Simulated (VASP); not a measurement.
# PbF2 (I4/mmm) in VASP: settings compared

PbF2 is run at these levels: PBE, r2SCAN; tasks: single point.

Everything below comes from runs of VASP 6.6.1. Logs are shortened: lines on timing, memory, paths and dates and some standing lists are left out, and cuts for length are marked.

## Step 1: The cell of the first run

Symmetry: I4/mmm, No. 139, tetragonal system. Conventional cell: a = 4.363 Å, b = 4.363 Å, c = 5.892 Å, α = 90.00°, β = 90.00°, γ = 90.00°. Pb (site symmetry 4/mmm) has 8 F at 2.63 Å within 3.5 Å. F (site symmetry -4m2) has 4 Pb at 2.63 Å and 6 F at 2.95 to 3.09 Å within 3.5 Å.

## Step 2: Single point, PBE (biaxial xy strain +4.7%)

INCAR

```
SYSTEM = PbF2
PREC     = Accurate       ! precision mode
ENCUT    = 600            ! plane-wave cutoff, eV
EDIFF    = 1E-6           ! SCF threshold, eV
ISMEAR   = -1             ! smearing method
SIGMA    = 0.02           ! smearing width, eV
LREAL    = .FALSE.        ! projectors in reciprocal space
LASPH    = .TRUE.         ! aspherical terms in the spheres
NELM     = 120            ! most SCF steps
ALGO     = Normal         ! electronic algorithm
ISIF     = 2              ! what is computed and relaxed
LWAVE    = .FALSE.        ! write WAVECAR
LCHARG   = .TRUE.         ! write CHGCAR
GGA      = PE             ! functional
LELF     = .TRUE.         ! ELF
LVHAR    = .TRUE.       
NBANDS   = 21             ! bands
GGA_COMPAT= .FALSE.
```

KPOINTS

```
regular mesh
0
G
  8 8 8
  0 0 0
```

POSCAR

```
PbF2
1.0
    0.0000000000      3.0854395962      2.9458082836
    3.0854395962      0.0000000000      2.9458082836
    3.0854395962      3.0854395962      0.0000000000
Pb F
1 2
Direct
    0.0000000000      0.0000000000      0.0000000000
    0.2500000000      0.2500000000      0.2500000000
    0.7500000000      0.7500000000      0.7500000000
```

Potentials or basis: VASP PAW PBE potentials, release 64 (Pb_d, F).

On the command line:

```console
cat potpaw_PBE.64/Pb_d/POTCAR potpaw_PBE.64/F/POTCAR > POTCAR
mpirun -np 1 vasp_std > vasp.out
```

OUTCAR:

```text
SYSTEM = PbF2
   PREC = Accurate
   ENCUT = 600
   EDIFF = 1E-6
   ISMEAR = -1
   LREAL = .FALSE.
   LASPH = .TRUE.
   NELM = 120
   ISIF = 2
   GGA = PE

 ion  position               nearest neighbor table
   1  0.000  0.000  0.000-   3 2.63   3 2.63   3 2.63   2 2.63   2 2.63   2 2.63   3 2.63   2 2.63

   2  0.250  0.250  0.250-   1 2.63   1 2.63   1 2.63   1 2.63
   3  0.750  0.750  0.750-   1 2.63   1 2.63   1 2.63   1 2.63

  LATTYP: Found a body centered tetragonal cell.
 ALAT       =     4.3634705228
 C/A-ratio  =     1.3502134451

  Lattice vectors:

 A1 = (   0.0000000000,  -3.0854395962,  -2.9458082836)
 A2 = (   0.0000000000,   3.0854395962,  -2.9458082836)
 A3 = (   3.0854395962,   0.0000000000,   2.9458082836)

Analysis of symmetry for initial positions (statically):
=====================================================================
 Subroutine PRICEL returns:
 Original cell was already a primitive cell.

 Routine SETGRP: Setting up the symmetry group for a
 body centered tetragonal supercell.

 Subroutine GETGRP returns: Found 16 space group operations
 (whereof 16 operations were pure point group operations)
 out of a pool of 16 trial point group operations.

The static configuration has the point symmetry D_4h.

Analysis of symmetry for dynamics (positions and initial velocities):
=====================================================================
 Subroutine PRICEL returns:
 Original cell was already a primitive cell.

 Routine SETGRP: Setting up the symmetry group for a
 body centered tetragonal supercell.

 Subroutine GETGRP returns: Found 16 space group operations
 (whereof 16 operations were pure point group operations)
 out of a pool of 16 trial point group operations.

The dynamic configuration has the point symmetry D_4h.

 Subroutine INISYM returns: Found 16 space group operations
 (whereof 16 operations are pure point group operations),
 and found     1 'primitive' translations

----------------------------------------------------------------------------------------

                                     Primitive cell

  volume of cell :      56.0878

  direct lattice vectors                    reciprocal lattice vectors
     0.000000000  3.085439596  2.945808284    -0.162051463  0.162051463  0.169732702
     3.085439596  0.000000000  2.945808284     0.162051463 -0.162051463  0.169732702
     3.085439596  3.085439596  0.000000000     0.162051463  0.162051463 -0.169732702

  length of vectors
     4.265879036  4.265879036  4.363470523     0.285185104  0.285185104  0.285185104

  position of ions in fractional coordinates (direct lattice)
     0.000000000  0.000000000  0.000000000
     0.250000000  0.250000000  0.250000000
     0.750000000  0.750000000  0.750000000

  ion indices of the primitive-cell ions
   primitive index   ion index
                 1           1
                 2           2
                 3           3

----------------------------------------------------------------------------------------

 KPOINTS: regular mesh

Automatic generation of k-mesh.
 Grid dimensions read from file:
 generate k-points for:    8    8    8

 Generating k-lattice:

  Cartesian coordinates                     Fractional coordinates (reciprocal lattice)
    -0.020256433  0.020256433  0.021216588     0.125000000  0.000000000  0.000000000
     0.020256433 -0.020256433  0.021216588     0.000000000  0.125000000  0.000000000
     0.020256433  0.020256433 -0.021216588     0.000000000  0.000000000  0.125000000

  Length of vectors
     0.035648138  0.035648138  0.035648138

  Shift w.r.t. Gamma in fractional coordinates (k-lattice)
     0.000000000  0.000000000  0.000000000

 Subroutine IBZKPT returns following result:
 ===========================================

 Found     59 irreducible k-points:

 Following reciprocal coordinates:
            Coordinates               Weight
  0.000000  0.000000  0.000000      1.000000
  0.125000 -0.000000  0.000000      8.000000
  0.250000 -0.000000  0.000000      8.000000
  0.375000 -0.000000  0.000000      8.000000
  0.500000 -0.000000  0.000000      4.000000
  0.125000  0.125000  0.000000      2.000000
[... 16 lines left out ...]
  0.250000  0.000000  0.125000     16.000000
  0.375000 -0.000000  0.125000     16.000000
 [... further k-points ...]
   k-points           NKPTS =     59   k-points in BZ     NKDIM =     59   number of bands    NBANDS=     21
   number of dos      NEDOS =    301   number of ions     NIONS =      3
   total plane-waves  NPLWV =  46656
   dimension x,y,z NGX =    36 NGY =   36 NGZ =   36
   dimension x,y,z NGXF=    72 NGYF=   72 NGZF=   72
   ions per type =               1   2
   NGX,Y,Z   is equivalent  to a cutoff of  14.03, 14.03, 13.72 a.u.
   NGXF,Y,Z  is equivalent  to a cutoff of  28.06, 28.06, 27.43 a.u.
 SYSTEM =  PbF2
   PREC   = accura    normal or accurate (medium, high low for compatibility)
   ISTART =      0    job   : 0-new  1-cont  2-samecut
   ICHARG =      2    charge: 1-file 2-atom 10-const
   ISPIN  =      1    spin polarized calculation?
   LNONCOLLINEAR =      F non collinear calculations
   LSORBIT =      F    spin-orbit coupling
   LASPH  =      T    aspherical Exc in radial PAW
   ENCUT  =  600.0 eV  44.10 Ry    6.64 a.u.   8.52  8.52  8.71*2*pi/ulx,y,z
   NELM   =    120;   NELMIN=  2; NELMDL= -5     # of ELM steps
   EDIFF  = 0.1E-05   stopping-criterion for ELM
   LREAL  =      F    real-space projection
   EDIFFG = 0.1E-04   stopping-criterion for IOM
   NSW    =      0    number of steps for IOM
   IBRION =     -1    ionic relax: 0-MD 1-quasi-New 2-CG
   NFREE  =      0    steps in history (QN), initial steepest desc. (CG)
   ISIF   =      2    stress and relaxation
   ISYM   =      2    0-nonsym 1-usesym 2-fastsym
   POTIM  = 0.5000    time-step for ionic-motion
   TEBEG  =    0.0;   TEEND  =   0.0 temperature during run
   PSTRESS=    0.0 pullay stress
   NELECT =      28.0000    total number of electrons
   NUPDOWN=      -1.0000    fix difference up-down
   EMIN   =  10.00;   EMAX   =-10.00  energy-range for DOS
   EFERMI =   0.00;   METHOD = LEGACY
   ISMEAR =    -1;   SIGMA  =   0.02  broadening in eV -4-tet -1-fermi 0-gaus
   EFERMI_NEDOS =   21; number of points for ismear=-14 and -15
   IALGO  =     38    algorithm
   IMIX   =      4    mixing-type and parameters
     AMIX     =   0.40;   BMIX     =  1.00
     AMIX_MAG =   1.60;   BMIX_MAG =  1.00
  volume/ion in A,a.u.               =      18.70       126.17
  Fermi-wavevector in a.u.,A,eV,Ry     =   1.298687  2.454163 22.947438  1.686589
  Thomas-Fermi vector in A             =   2.430000
   LORBIT       =      0    0 simple, 1 ext, 2 COOP (PROOUT), +10 PAW based schemes
   GGA     = PE    functional components
   LHFCALC =     F    Hartree Fock is set to
   AEXX    =    0.0000 exact exchange contribution
   IVDW    =     0    specifies the selected vdW correction
   LEPSILON=     F    determine dielectric tensor
   LRPA    =     F    only Hartree local field effects (RPA)
 non-spin polarized calculation
  energy-cutoff  :      600.00
  volume of cell :       56.09
 maximum number of plane-waves:      1892
 NGX is ok and might be reduce to    36

 number of electron      27.9999984 magnetization

 Free energy of the ion-electron system (eV)
  ---------------------------------------------------
  ext. energy  EPLUGINS =         0.00000000
  ---------------------------------------------------
  free energy    TOTEN  =       -14.32623505 eV

  energy without entropy =      -14.32623505  energy(sigma->0) =      -14.32623505

 E-fermi :   1.4911     XC(G=0):  -9.0421

 val. band max:        1.1001931823   @ k =  -0.2500   0.2500   0.5000
 cond. band min:       5.3552276733   @ k =   0.5000   0.5000   0.0000
 fundamental gap:      4.2550344910
 Fermi energy:         1.4910574502

 k-point     1 :       0.0000    0.0000    0.0000
  band No.  band energies     occupation
      1     -19.5018      2.00000
      2     -18.9977      2.00000
      3     -13.3810      2.00000
      4     -13.3810      2.00000
      5     -13.3528      2.00000
      6     -13.3500      2.00000
[... 13 lines left out ...]
     20      16.4524      0.00000
     21      17.7935      0.00000

 k-point     2 :       0.1250   -0.0000    0.0000
  band No.  band energies     occupation
      1     -19.4776      2.00000
      2     -19.0195      2.00000
      3     -13.3764      2.00000
      4     -13.3673      2.00000
      5     -13.3504      2.00000
      6     -13.3392      2.00000
[... 13 lines left out ...]
     20      15.9452      0.00000
     21      17.4903      0.00000

 k-point     3 :       0.2500   -0.0000    0.0000
  band No.  band energies     occupation
      1     -19.4136      2.00000
      2     -19.0767      2.00000
      3     -13.3692      2.00000
      4     -13.3616      2.00000
      5     -13.3399      2.00000
      6     -13.3290      2.00000
[... 13 lines left out ...]
     20      15.2931      0.00000
     21      16.3747      0.00000

 k-point     4 :       0.3750   -0.0000    0.0000
  band No.  band energies     occupation
      1     -19.3309      2.00000
      2     -19.1510      2.00000
      3     -13.3674      2.00000
      4     -13.3656      2.00000
      5     -13.3250      2.00000
      6     -13.3181      2.00000
[... 13 lines left out ...]
     20      14.8959      0.00000
     21      15.3314      0.00000

 k-point     5 :       0.5000   -0.0000    0.0000
  band No.  band energies     occupation
      1     -19.2668      2.00000
      2     -19.2111      2.00000
      3     -13.3678      2.00000
      4     -13.3675      2.00000
      5     -13.3189      2.00000
      6     -13.3124      2.00000
[... 13 lines left out ...]
     20      14.7308      0.00000
     21      14.9058      0.00000
[... 382 lines left out ...]
     20      17.4862      0.00000
     21      17.9161      0.00000

 k-point    22 :       0.1250    0.0000    0.1250
  band No.  band energies     occupation
      1     -19.4725      2.00000
      2     -19.0234      2.00000
      3     -13.3710      2.00000
      4     -13.3559      2.00000
      5     -13.3500      2.00000
      6     -13.3455      2.00000
[... 13 lines left out ...]
     20      16.3875      0.00000
     21      17.2521      0.00000

 k-point    23 :       0.2500    0.0000    0.1250
  band No.  band energies     occupation
      1     -19.4255      2.00000
      2     -19.0645      2.00000
      3     -13.3620      2.00000
      4     -13.3541      2.00000
      5     -13.3395      2.00000
      6     -13.3325      2.00000
[... 13 lines left out ...]
     20      16.0023      0.00000
     21      16.8934      0.00000

 k-point    24 :       0.3750   -0.0000    0.1250
  band No.  band energies     occupation
      1     -19.3535      2.00000
      2     -19.1281      2.00000
      3     -13.3593      2.00000
      4     -13.3583      2.00000
      5     -13.3253      2.00000
      6     -13.3215      2.00000
[... 13 lines left out ...]
     20      15.4325      0.00000
     21      16.4620      0.00000

 [... further k-points ...]

------------------------ aborting loop because EDIFF is reached ----------------------------------------

  FORCE on cell =-STRESS in cart. coord.  units (eV):
  Direction    XX          YY          ZZ          XY          YZ          ZX
  --------------------------------------------------------------------------------------
  -------------------------------------------------------------------------------------
  Total       -1.1895187     -1.1895187     -0.3124115      0.0000000      0.0000000      0.0000000
  in kB      -33.9792119    -33.9792119     -8.9241935      0.0000000      0.0000000      0.0000000
  external PRESSURE =     -25.6275391 kB  Pullay stress =       0.0000000 kB

 VOLUME and BASIS-vectors are now :
 -----------------------------------------------------------------------------
  energy-cutoff  :      600.00
  volume of cell :       56.09
      direct lattice vectors                 reciprocal lattice vectors
     0.000000000  3.085439596  2.945808284    -0.162051463  0.162051463  0.169732702
     3.085439596  0.000000000  2.945808284     0.162051463 -0.162051463  0.169732702
     3.085439596  3.085439596  0.000000000     0.162051463  0.162051463 -0.169732702

 POSITION                                       TOTAL-FORCE (eV/Angst)
 -----------------------------------------------------------------------------------
      0.00000      0.00000      0.00000        -0.000000      0.000000     -0.000000
      1.54272      1.54272      1.47290        -0.000000     -0.000000     -0.000000
      4.62816      4.62816      4.41871         0.000000      0.000000      0.000000
 -----------------------------------------------------------------------------------
    total drift:                                0.000000      0.000000      0.000000

  FREE ENERGIE OF THE ION-ELECTRON SYSTEM (eV)
  ---------------------------------------------------
  free  energy   TOTEN  =       -14.3262350504 eV

  energy  without entropy=      -14.3262350503  energy(sigma->0) =      -14.32623505
```

Wall time 62 s (1 thread of Oxide Virtual Turin-like, shared host); peak memory 0.21 GiB.

What came out:

```yaml
Free_energy: -14.3262 eV
Pressure: -2.6 GPa
Band_gap_on_the_k_mesh: 4.25 eV (least direct gap 4.50 eV)
```

Stress tensor (GPa, compression positive):
```
-3.40  0.00  0.00
 0.00 -3.40  0.00
 0.00  0.00 -0.89
```

Caveat: the cell differs from its parent crystal (biaxial xy strain +4.7%); spin-orbit coupling is left out, which moves the levels of the heavy elements. A k mesh can miss the band edges.

## Step 3: Single point, r2SCAN (biaxial xy strain +4.7%)

POSCAR is that of step 2.

INCAR.step1

```
ALGO = Normal
EDIFF = 1E-5
ENCUT = 660
GGA = PE
GGA_COMPAT = False
ISMEAR = 0
LASPH = True
LCHARG = False
LREAL = False
LWAVE = True
NBANDS = 21
NELM = 120
PREC = Accurate
SIGMA = 0.01
```

INCAR.step2

```
ALGO = Normal
EDIFF = 1E-6
ENCUT = 660
GGA_COMPAT = False
ISIF = 2
ISMEAR = 0
ISTART = 1
LASPH = True
LCHARG = False
LMIXTAU = True
LREAL = False
LWAVE = False
METAGGA = R2SCAN
NBANDS = 21
NELM = 120
PREC = Accurate
SIGMA = 0.01
```

KPOINTS

```
k-points
0
Gamma
  8 8 8
```

Potentials or basis: VASP PAW PBE potentials, release 64 (Pb_d, F).

On the command line:

```console
cat potpaw_PBE.64/Pb_d/POTCAR potpaw_PBE.64/F/POTCAR > POTCAR
cp INCAR.step1 INCAR
mpirun -np 1 vasp_std > vasp.out
cp INCAR.step2 INCAR
mpirun -np 1 vasp_std > vasp.out
```

Run time: 6.2 min. Hardware: 1 thread of Oxide Virtual Turin-like, shared host; peak memory 0.25 GiB.

The run converged. Its results:

* Free energy: -70.0898 eV
* Pressure: -5.2 GPa
* Band gap on the k mesh: 4.77 eV (least direct gap 5.03 eV)

Stress tensor (GPa, compression positive):
```
-6.07  0.00  0.00
 0.00 -6.07  0.00
 0.00  0.00 -3.49
```

Levels at points of the mesh, in eV from the valence-band top:
| k point | band 10 | band 11 | band 12 | band 13 | band 14 | band 15 | band 16 | band 17 | band 18 | band 19 |
| --- | --- | --- | --- | --- | --- | --- | --- | --- | --- | --- |
| (0.00, 0.00, 0.00) | -2.20 | -2.20 | -1.83 | -1.83 | -1.54 | 6.99 | 7.21 | 7.21 | 10.44 | 15.20 |
| (0.50, 0.00, 0.00) | -2.41 | -2.30 | -1.95 | -1.89 | -0.10 | 5.29 | 7.88 | 7.94 | 13.24 | 13.91 |
| (0.50, 0.50, 0.00) | -3.19 | -1.42 | -1.42 | -1.23 | -0.38 | 4.77 | 8.05 | 8.05 | 9.18 | 14.93 |
| (0.50, 0.00, 0.50) | -3.08 | -1.46 | -1.42 | -1.25 | -0.15 | 4.88 | 7.93 | 8.25 | 9.15 | 14.52 |

Caveat: the cell differs from its parent crystal (biaxial xy strain +4.7%); the cell stands under tension; the PAW data sets were made with another functional, which shifts forces and pressure a little; spin-orbit coupling is left out, which moves the levels of the heavy elements.
